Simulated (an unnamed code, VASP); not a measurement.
# Li3H8 in VASP and in the unnamed code

Contents of INCAR:

```
PREC = Accurate ; ENCUT = 600
EDIFF = 1E-6 ; ISMEAR = 0
SIGMA = 0.1 ; LREAL = F
LASPH = T ; NELM = 80
ALGO = Normal ; ISIF = 3
LWAVE = F ; LCHARG = F
GGA = PE ; IBRION = 2
NSW = 90 ; EDIFFG = -0.04
```

The input KPOINTS:

```
regular mesh
0
Gamma
  6 6 4
```

POSCAR

```
Li3H8
1.0
    4.2177614500      0.0000000000      0.0000000000
   -2.1088807200      3.6526885600      0.0000000000
    0.0000000000      0.0000000000      5.7112439100
Li H
3 8
Direct
    0.3333333300      0.6666666700      0.8095536900
    0.6666666700      0.3333333300      0.1904463100
    0.0000000000      0.0000000000      0.5000000000
    0.7078085600      0.0000000000      0.0000000000
    0.0000000000      0.7078085600      0.0000000000
    0.2921914400      0.2921914400      0.0000000000
    0.2921914400      0.0000000000      0.0000000000
    0.0000000000      0.2921914400      0.0000000000
    0.7078085600      0.7078085600      0.0000000000
    0.3333333300      0.6666666700      0.4033600500
    0.6666666700      0.3333333300      0.5966399500
```

Input for the unnamed code:

```yaml
crystal:
  lattice:
    - [4.21776145, 0.0, 0.0]
    - [-2.10888072, 3.65268856, 0.0]
    - [0.0, 0.0, 5.71124391]
  atoms:
    - { symbol: Li, position: [0.33333333, 0.66666667, 0.80955369] }
    - { symbol: Li, position: [0.66666667, 0.33333333, 0.19044631] }
    - { symbol: Li, position: [0.0, 0.0, 0.5] }
    - { symbol: H, position: [0.70780856, 0.0, 0.0] }
    - { symbol: H, position: [0.0, 0.70780856, 0.0] }
    - { symbol: H, position: [0.29219144, 0.29219144, 0.0] }
    - { symbol: H, position: [0.29219144, 0.0, 0.0] }
    - { symbol: H, position: [0.0, 0.29219144, 0.0] }
    - { symbol: H, position: [0.70780856, 0.70780856, 0.0] }
    - { symbol: H, position: [0.33333333, 0.66666667, 0.40336005] }
    - { symbol: H, position: [0.66666667, 0.33333333, 0.59663995] }
basis:
  ecutwfc: 420
kpoints:
  mp_grid: { grid: [6, 6, 4] }
hamiltonian:
  xc: pbe
scf:
  occupations: { method: gaussian, width: 0.1 }
  lower_state_search: "off"
output:
  forces: true
  stress: true
  eigenvalues: true
relax:
  adjacent_minimum: "off"
  f_tol: 0.04
  max_steps: 70
  cell: { stress_tol: 0.4 }
```

Alike in both runs: task relaxation of cell and atoms; functional PBE; k mesh 6 × 6 × 4; occupations gaussian, width 0.1 eV; no spin polarisation.

```csv
,VASP,unnamed code
version,VASP 6.6.1,unnamed code
potentials or method,"VASP PAW PBE potentials, release 64 (Li_sv, H)","scalar-relativistic, plane waves, PAW"
plane-wave cutoff (eV),600,420
valence electrons in the cell,17,17
```

|  | VASP | unnamed code | unnamed code less VASP |
| --- | --- | --- | --- |
| gap on the k mesh at the Fermi level, each at its own relaxed structure (eV) | none | none | - |
| relaxed volume (Å³/atom) | 7.95 | 9.16 | +1.214 |
| relaxed length of the cell vector where the two differ most in proportion (Å) | 6.575 | 7.282 | +0.7071 |

A gap of «none» marks a metal or a gap that the smearing closes. One of these differences is far larger than is usual between the two programs; its cause wasn't traced.

Noted on VASP's run: the cutoff is under 1.25 times that of the potentials, so the pressure is a little rough.

How long it took:

- unnamed code: 45 s of wall time on 1 thread of an Intel Xeon Platinum 8375C (Ice Lake), started by `dft run input.yaml --threads 1 --pin off --max-ram 2560MiB --backend cpu --events-out ev --progress --plain --runs-dir out`.

Each time is that of a single run on a host shared with other jobs, which can slow it. The unnamed code's time covers its whole relaxation, of 17 steps. The unnamed code was a development build. These times show the scale of the cost.
